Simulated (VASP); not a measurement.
# Cr (Fm-3m) in VASP: notebook

The runs below take Cr through single point, relaxation of cell and atoms, with PBEsol.

All numbers are computed with VASP 6.6.1; they aren't measurements. Logs are shortened: lines on timing, memory, paths and dates and some standing lists are left out, and cuts for length are marked.

**1. The cell of the first run**

The structure is cubic, space group Fm-3m (No. 225). Conventional cell: a = 3.581 Å, b = 3.581 Å, c = 3.581 Å, α = 90.00°, β = 90.00°, γ = 90.00°. Cr (site symmetry m-3m) has 12 Cr at 2.53 Å within 3.3 Å.

**2. Single point, PBEsol**

INCAR reads:

```
  ALGO = Normal
  EDIFF = 1E-7
  ENCUT = 520
  GGA = PS
  ISIF = 2
  ISMEAR = -1
  LASPH = T
  LCHARG = F
  LREAL = F
  LWAVE = F
  NBANDS = 12
  NELM = 60
  PREC = Accurate
  SIGMA = 0.1
```

KPOINTS reads:

```
k-points
0
Gamma
  15 15 15
```

POSCAR reads:

```
Cr
1.0
    0.0000000000      1.7902919001      1.7902919001
    1.7902919001      0.0000000000      1.7902919001
    1.7902919001      1.7902919001      0.0000000000
Cr
1
Direct
    0.0000000000      0.0000000000      0.0000000000
```

Potentials or basis: VASP PAW PBE potentials, release 64 (Cr_pv).

Run with:

```sh
cat potpaw_PBE.64/Cr_pv/POTCAR > POTCAR
mpirun -np 1 vasp_std > vasp.out
```

OUTCAR:

```text
EDIFF = 1E-7
   ENCUT = 520
   GGA = PS
   ISIF = 2
   ISMEAR = -1
   LASPH = T
   LREAL = F
   NELM = 60
   PREC = Accurate

 ion  position               nearest neighbor table
   1  0.000  0.000  0.000-

  LATTYP: Found a face centered cubic cell.
 ALAT       =     3.5805838002

  Lattice vectors:

 A1 = (   0.0000000000,   1.7902919001,   1.7902919001)
 A2 = (   1.7902919001,   0.0000000000,   1.7902919001)
 A3 = (   1.7902919001,   1.7902919001,   0.0000000000)

Analysis of symmetry for initial positions (statically):
=====================================================================
 Subroutine PRICEL returns:
 Original cell was already a primitive cell.

 Routine SETGRP: Setting up the symmetry group for a
 face centered cubic supercell.

 Subroutine GETGRP returns: Found 48 space group operations
 (whereof 48 operations were pure point group operations)
 out of a pool of 48 trial point group operations.

The static configuration has the point symmetry O_h .

Analysis of symmetry for dynamics (positions and initial velocities):
=====================================================================
 Subroutine PRICEL returns:
 Original cell was already a primitive cell.

 Routine SETGRP: Setting up the symmetry group for a
 face centered cubic supercell.

 Subroutine GETGRP returns: Found 48 space group operations
 (whereof 48 operations were pure point group operations)
 out of a pool of 48 trial point group operations.

The dynamic configuration has the point symmetry O_h .

 Subroutine INISYM returns: Found 48 space group operations
 (whereof 48 operations are pure point group operations),
 and found     1 'primitive' translations

----------------------------------------------------------------------------------------

                                     Primitive cell

  volume of cell :      11.4763

  direct lattice vectors                    reciprocal lattice vectors
     0.000000000  1.790291900  1.790291900    -0.279284065  0.279284065  0.279284065
     1.790291900  0.000000000  1.790291900     0.279284065 -0.279284065  0.279284065
     1.790291900  1.790291900  0.000000000     0.279284065  0.279284065 -0.279284065

  length of vectors
     2.531855086  2.531855086  2.531855086     0.483734191  0.483734191  0.483734191

  position of ions in fractional coordinates (direct lattice)
     0.000000000  0.000000000  0.000000000

  ion indices of the primitive-cell ions
   primitive index   ion index
                 1           1

----------------------------------------------------------------------------------------

 KPOINTS: k-points

Automatic generation of k-mesh.
 Grid dimensions read from file:
 generate k-points for:   15   15   15

 Generating k-lattice:

  Cartesian coordinates                     Fractional coordinates (reciprocal lattice)
    -0.018618938  0.018618938  0.018618938     0.066666667  0.000000000  0.000000000
     0.018618938 -0.018618938  0.018618938     0.000000000  0.066666667  0.000000000
     0.018618938  0.018618938 -0.018618938     0.000000000  0.000000000  0.066666667

  Length of vectors
     0.032248946  0.032248946  0.032248946

  Shift w.r.t. Gamma in fractional coordinates (k-lattice)
     0.000000000  0.000000000  0.000000000

 Subroutine IBZKPT returns following result:
 ===========================================

 Found    120 irreducible k-points:

 Following reciprocal coordinates:
            Coordinates               Weight
  0.000000  0.000000  0.000000      1.000000
  0.066667  0.000000  0.000000      8.000000
  0.133333  0.000000  0.000000      8.000000
  0.200000  0.000000  0.000000      8.000000
  0.266667  0.000000  0.000000      8.000000
  0.333333  0.000000  0.000000      8.000000
[... 16 lines left out ...]
  0.133333  0.133333  0.000000      6.000000
  0.200000  0.133333  0.000000     24.000000
 [... further k-points ...]
   k-points           NKPTS =    120   k-points in BZ     NKDIM =    120   number of bands    NBANDS=     12
   number of dos      NEDOS =    301   number of ions     NIONS =      1
   total plane-waves  NPLWV =   8000
   dimension x,y,z NGX =    20 NGY =   20 NGZ =   20
   dimension x,y,z NGXF=    40 NGYF=   40 NGZF=   40
   ions per type =               1
   NGX,Y,Z   is equivalent  to a cutoff of  13.13, 13.13, 13.13 a.u.
   NGXF,Y,Z  is equivalent  to a cutoff of  26.26, 26.26, 26.26 a.u.
 SYSTEM =  unknown system
   PREC   = accura    normal or accurate (medium, high low for compatibility)
   ISTART =      0    job   : 0-new  1-cont  2-samecut
   ICHARG =      2    charge: 1-file 2-atom 10-const
   ISPIN  =      1    spin polarized calculation?
   LNONCOLLINEAR =      F non collinear calculations
   LSORBIT =      F    spin-orbit coupling
   LASPH  =      T    aspherical Exc in radial PAW
   ENCUT  =  520.0 eV  38.22 Ry    6.18 a.u.   4.71  4.71  4.71*2*pi/ulx,y,z
   NELM   =     60;   NELMIN=  2; NELMDL= -5     # of ELM steps
   EDIFF  = 0.1E-06   stopping-criterion for ELM
   LREAL  =      F    real-space projection
   EDIFFG = 0.1E-05   stopping-criterion for IOM
   NSW    =      0    number of steps for IOM
   IBRION =     -1    ionic relax: 0-MD 1-quasi-New 2-CG
   NFREE  =      0    steps in history (QN), initial steepest desc. (CG)
   ISIF   =      2    stress and relaxation
   ISYM   =      2    0-nonsym 1-usesym 2-fastsym
   POTIM  = 0.5000    time-step for ionic-motion
   TEBEG  =    0.0;   TEEND  =   0.0 temperature during run
   PSTRESS=    0.0 pullay stress
   NELECT =      12.0000    total number of electrons
   NUPDOWN=      -1.0000    fix difference up-down
   EMIN   =  10.00;   EMAX   =-10.00  energy-range for DOS
   EFERMI =   0.00;   METHOD = LEGACY
   ISMEAR =    -1;   SIGMA  =   0.10  broadening in eV -4-tet -1-fermi 0-gaus
   EFERMI_NEDOS =   21; number of points for ismear=-14 and -15
   IALGO  =     38    algorithm
   IMIX   =      4    mixing-type and parameters
     AMIX     =   0.40;   BMIX     =  1.00
     AMIX_MAG =   1.60;   BMIX_MAG =  1.00
  volume/ion in A,a.u.               =      11.48        77.45
  Fermi-wavevector in a.u.,A,eV,Ry     =   1.661632  3.140028 37.565950  2.761019
  Thomas-Fermi vector in A             =   2.748662
   LORBIT       =      0    0 simple, 1 ext, 2 COOP (PROOUT), +10 PAW based schemes
   GGA     = PS    functional components
   LHFCALC =     F    Hartree Fock is set to
   AEXX    =    0.0000 exact exchange contribution
   IVDW    =     0    specifies the selected vdW correction
   LEPSILON=     F    determine dielectric tensor
   LRPA    =     F    only Hartree local field effects (RPA)
 non-spin polarized calculation
  energy-cutoff  :      520.00
  volume of cell :       11.48
 maximum number of plane-waves:       331
   NGX =  9   NGY =  9   NGZ =  9

 number of electron      12.0000006 magnetization

 Free energy of the ion-electron system (eV)
  ---------------------------------------------------
  ext. energy  EPLUGINS =         0.00000000
  ---------------------------------------------------
  free energy    TOTEN  =        -9.86136111 eV

  energy without entropy =       -9.80466672  energy(sigma->0) =       -9.83301392

 E-fermi :  10.6653     XC(G=0): -13.8575

 val. band max:       10.6537037482   @ k =   0.4667   0.3333   0.0667
 cond. band min:      10.6749715077   @ k =   0.4000   0.0000   0.0000
 fundamental gap:      0.0212677595
 Fermi energy:        10.6653277192

 k-point     1 :       0.0000    0.0000    0.0000
  band No.  band energies     occupation
      1     -31.4983      2.00000
      2     -31.4983      2.00000
      3     -31.4983      2.00000
      4       3.0159      2.00000
      5      10.2066      1.97985
      6      10.2066      1.97985
      7      10.2066      1.97985
      8      12.0335      0.00000
      9      12.0335      0.00000
     10      18.2010      0.00000
     11      30.6820      0.00000
     12      36.4645      0.00000

 k-point     2 :       0.0667    0.0000    0.0000
  band No.  band energies     occupation
      1     -31.5412      2.00000
      2     -31.5036      2.00000
      3     -31.5036      2.00000
      4       3.2022      2.00000
      5      10.1161      1.99180
      6      10.2692      1.96262
      7      10.2692      1.96262
      8      11.9980      0.00000
      9      11.9980      0.00000
     10      18.2009      0.00000
     11      30.7637      0.00000
     12      34.9773      0.00000

 k-point     3 :       0.1333    0.0000    0.0000
  band No.  band energies     occupation
      1     -31.6616      2.00000
      2     -31.5186      2.00000
      3     -31.5186      2.00000
      4       3.7387      2.00000
      5       9.8851      1.99918
      6      10.4185      1.84381
      7      10.4185      1.84381
      8      11.9354      0.00001
      9      11.9354      0.00001
     10      18.2009      0.00000
     11      30.6089      0.00000
     12      32.7723      0.00000
[... 286 lines left out ...]
 k-point    23 :       0.1333    0.1333    0.0000
  band No.  band energies     occupation
      1     -31.6574      2.00000
      2     -31.5541      2.00000
      3     -31.5541      2.00000
      4       3.9712      2.00000
      5       9.6187      1.99994
      6      10.6252      1.19820
      7      10.6252      1.19820
      8      11.4799      0.00058
      9      12.2264      0.00000
     10      18.2009      0.00000
     11      31.1557      0.00000
     12      33.3958      0.00000

 k-point    24 :       0.2000    0.1333    0.0000
  band No.  band energies     occupation
      1     -31.7711      2.00000
      2     -31.5824      2.00000
      3     -31.5748      2.00000
      4       4.5667      2.00000
      5       9.3395      2.00000
      6      10.7447      0.62277
      7      10.8271      0.33100
      8      11.3743      0.00167
      9      12.3311      0.00000
     10      18.2008      0.00000
     11      30.7387      0.00000
     12      31.9253      0.00000

 [... further k-points ...]
[... 5 lines left out ...]
  --------------------------------------------------------------------------------------
  -------------------------------------------------------------------------------------
  Total       -0.0393440     -0.0393440     -0.0393440     -0.0000000     -0.0000000      0.0000000
  in kB       -5.4927248     -5.4927248     -5.4927248     -0.0000000     -0.0000000      0.0000000
  external PRESSURE =      -5.4927248 kB  Pullay stress =       0.0000000 kB

 VOLUME and BASIS-vectors are now :
 -----------------------------------------------------------------------------
  energy-cutoff  :      520.00
  volume of cell :       11.48
      direct lattice vectors                 reciprocal lattice vectors
     0.000000000  1.790291900  1.790291900    -0.279284065  0.279284065  0.279284065
     1.790291900  0.000000000  1.790291900     0.279284065 -0.279284065  0.279284065
     1.790291900  1.790291900  0.000000000     0.279284065  0.279284065 -0.279284065

 POSITION                                       TOTAL-FORCE (eV/Angst)
 -----------------------------------------------------------------------------------
      0.00000      0.00000      0.00000         0.000000      0.000000     -0.000000
 -----------------------------------------------------------------------------------
    total drift:                               -0.000000     -0.000000     -0.000000

  FREE ENERGIE OF THE ION-ELECTRON SYSTEM (eV)
  ---------------------------------------------------
  free  energy   TOTEN  =        -9.8613611072 eV

  energy  without entropy=       -9.8046667240  energy(sigma->0) =       -9.83301392
```

Run time: 38 s. Hardware: 1 thread of AMD EPYC 7R13, shared host; peak memory 0.1 GiB.

Results:

| Property | Result |
| --- | --- |
| Free energy | -9.8614 eV |
| Pressure | -0.5 GPa |
| Band gap on the k mesh | zero (band 6 reaches 13.26 eV, above the bottom of band 7 at 10.21 eV) |

Caveat: the PAW data sets were made with another functional, which shifts forces and pressure a little; the run has no spin polarisation. Spin polarisation is off, so any magnetic state and its effect on volume and gap are missing.

**3. Relaxation of cell and atoms, PBEsol**

This run uses another cell than the first one, of 11.99 Å³/atom, 1.045 times its volume.

INCAR reads:

```
SYSTEM = Cr
PREC = Accurate ; ENCUT = 600
EDIFF = 1E-7 ; ISMEAR = -1
SIGMA = 0.1 ; LREAL = .FALSE.
LASPH = .TRUE. ; NELM = 100
ALGO = Normal ; ISIF = 3
LWAVE = .FALSE. ; LCHARG = .FALSE.
GGA = PS ; IBRION = 2
NSW = 80 ; EDIFFG = -0.01
```

KPOINTS reads:

```
regular mesh
0
G
  15 15 15
  0 0 0
```

POSCAR reads:

```
Cr
1.0
    0.0000000000      1.8167431579      1.8167431579
    1.8167431579      0.0000000000      1.8167431579
    1.8167431579      1.8167431579      0.0000000000
Cr
1
Direct
    0.0000000000      0.0000000000      0.0000000000
```

Potentials or basis: VASP PAW PBE potentials, release 64 (Cr_pv).

Run with:

```sh
cat potpaw_PBE.64/Cr_pv/POTCAR > POTCAR
mpirun -np 1 vasp_std > vasp.out
```

Wall time 2.7 min (1 thread of AMD EPYC 7R13, shared host); peak memory 0.13 GiB.

The run converged. Its results:

* Free energy: -9.8618 eV
* Relaxed volume: 11.45 Å³/atom
* Relaxed cell: a = 2.530 Å, b = 2.530 Å, c = 2.530 Å, α = 60.00°, β = 60.00°, γ = 60.00°
* Space group after relaxing (to 0.05 Å): Fm-3m (No. 225)
* Energy gained by relaxing: 19.3 meV/atom
* Ionic steps: 4
* Pressure after relaxing: 0.0 GPa
* Band gap on the k mesh: zero (band 6 reaches 13.30 eV, above the bottom of band 7 at 10.24 eV)

Step by step:
```tsv
step	energy change (eV)	largest force (eV/Å)	pressure (GPa)	volume (Å³)
1	0.0000	0.0000	-10.86	11.99
2	0.0331	0.0000	22.03	10.64
3	-0.0193	0.0000	-0.25	11.46
4	-0.0193	0.0000	-0.01	11.45
```

Final structure:
```
CELL_PARAMETERS angstrom
0.00000 1.78879 1.78879
1.78879 0.00000 1.78879
1.78879 1.78879 0.00000
ATOMIC_POSITIONS crystal
Cr 0.00000 0.00000 0.00000
```

Levels at points of the mesh, in eV from the Fermi level:
```csv
k point,band 2,band 3,band 4,band 5,band 6,band 7,band 8,band 9,band 10
"(0.00, 0.00, 0.00)",-42.16,-42.16,-7.66,-0.46,-0.46,-0.46,1.37,1.37,7.54
```

Caveat: the PAW data sets were made with another functional, which shifts forces and pressure a little; the run has no spin polarisation.

**4. Single point, PBEsol**

INCAR reads:

```
SYSTEM = Cr
PREC = Accurate
ENCUT = 520
EDIFF = 1E-7
ISMEAR = -1
SIGMA = 0.1
LREAL = .False.
LASPH = .True.
NELM = 80
ALGO = Normal
ISIF = 2
LWAVE = .False.
LCHARG = .False.
GGA = PS
NBANDS = 12
```

KPOINTS reads:

```
regular mesh
0
Gamma
  25 25 25
  0 0 0
```

POSCAR reads:

```
Cr
1.0
    0.0000000000      1.7902919001      1.7902919001
    1.7902919001      0.0000000000      1.7902919001
    1.7902919001      1.7902919001      0.0000000000
Cr
1
Direct
    0.0000000000      0.0000000000      0.0000000000
```

Run with:

```sh
cat potpaw_PBE.64/Cr_pv/POTCAR > POTCAR
mpirun -np 1 vasp_std > vasp.out
```

Wall time 2.5 min (1 thread of AMD EPYC 7R13, shared host); peak memory 0.14 GiB.

Results (log left out):

- Free energy: -9.8619 eV
- Pressure: -0.6 GPa
- Band gap on the k mesh: zero (band 6 reaches 13.27 eV, above the bottom of band 7 at 10.21 eV)

Levels at points of the mesh, in eV from the Fermi level:
```csv
k point,band 2,band 3,band 4,band 5,band 6,band 7,band 8,band 9,band 10,band 11
"(0.00, 0.00, 0.00)",-42.16,-42.16,-7.65,-0.46,-0.46,-0.46,1.37,1.37,7.54,20.02
```

Caveat: the PAW data sets were made with another functional, which shifts forces and pressure a little; the run has no spin polarisation.

**5. Overview**

| task | cell | k mesh | cutoff (eV) | gap on the mesh (eV) | pressure (GPa) |
| --- | --- | --- | --- | --- | --- |
| single point | a = 2.532 Å, angles 60.0°, 1 atom | 15 × 15 × 15 | 520 | none | -0.5 |
| relaxation of cell and atoms | relaxed from a = 2.569 Å, angles 60.0°, 1 atom | 15 × 15 × 15 | 600 | none | 0.0 |
| single point | a = 2.532 Å, angles 60.0°, 1 atom | 25 × 25 × 25 | 520 | none | -0.6 |

Alike in all rows: level PBEsol; potentials or basis VASP PAW PBE potentials, release 64 (Cr_pv); no spin polarisation; smearing fermi-dirac 0.1 eV.

Caveats: the PAW data sets were made with another functional, which shifts forces and pressure a little; the run has no spin polarisation.

Total energies depend on the potentials used, so only differences within one code and one set of settings carry meaning.
